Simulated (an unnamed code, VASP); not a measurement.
## C: VASP beside the unnamed code

INCAR

```
ALGO = Normal ; EDIFF = 1E-6
ENCUT = 520 ; GGA = PS
ISIF = 2 ; ISMEAR = 0
IVDW = 12 ; LASPH = T
LCHARG = T ; LELF = T
LREAL = F ; LVHAR = T
LWAVE = F ; NBANDS = 11
NELM = 80 ; PREC = Accurate
SIGMA = 0.03
```

The input KPOINTS:

```
k-points
0
Gamma
  18 18 18
```

POSCAR

```
C
1.0
    0.0000000000      2.1651688962      3.3824594497
    1.2508882260      0.0000000000      3.3824594497
    1.2508882260      2.1651688962      0.0000000000
C
2
Direct
    0.1667066167      0.8332933833      0.1667066167
    0.8332933833      0.1667066167      0.8332933833
```

Input for the unnamed code:

```yaml
crystal:
  lattice:
    - [0.0, 2.1651688962, 3.3824594497]
    - [1.250888226, 0.0, 3.3824594497]
    - [1.250888226, 2.1651688962, 0.0]
  atoms:
    - { symbol: C, position: [0.1667066167, 0.8332933833, 0.1667066167] }
    - { symbol: C, position: [0.8332933833, 0.1667066167, 0.8332933833] }
basis:
  ecutwfc: 520.0
kpoints:
  mp_grid: { grid: [18, 18, 18] }
hamiltonian:
  xc: pbesol
  pseudopotentials: { kind: paw, paw: { folder: soft_1 } }
  dispersion: d3bj
scf:
  occupations: { method: gaussian, width: 0.03 }
output:
  forces: true
  stress: true
  eigenvalues: true
```

Change from the starting cell: volume 9.161 Å^3 an atom, stretch along c over the lengths across it, relative to the relaxed cell 1.0000.

Alike in both runs: task single point; functional PBEsol; dispersion D3(BJ); k mesh 18 × 18 × 18; occupations gaussian, width 0.03 eV; no spin polarisation.

```csv
,VASP,unnamed code
version,VASP 6.6.1,unnamed code
potentials or method,"VASP PAW PBE potentials, release 64 (C)","scalar-relativistic, plane waves, PAW"
plane-wave cutoff (eV),520,520
valence electrons in the cell,8,8
```

The unnamed code gave:

* gap on the k mesh at the Fermi level (eV): 0.08
* least direct gap on the mesh (eV): 0.15
* pressure (GPa): -14.0
* traceless stress, the component that is largest in VASP (GPa): 13.60

Question: Estimate VASP's values.

Answer: gap on the k mesh at the Fermi level (eV): 0.08; least direct gap on the mesh (eV): 0.15; pressure (GPa): -13.4; traceless stress, the component that is largest in VASP (GPa): 12.85.

VASP's potentials were made for PBE, not for PBEsol, and the unnamed code warns of the same on its side.

Time and hardware:

- unnamed code: 19 s of wall time on 1 thread of an Arm Neoverse N1, started by `dft run input.yaml --threads 1 --pin off --max-ram 2048MiB --backend cpu --events-out ev --progress --plain --runs-dir out`.

Each run was timed once on a host shared with other jobs, which can slow it. A time includes anything else that the run computed. The unnamed code was a development build.
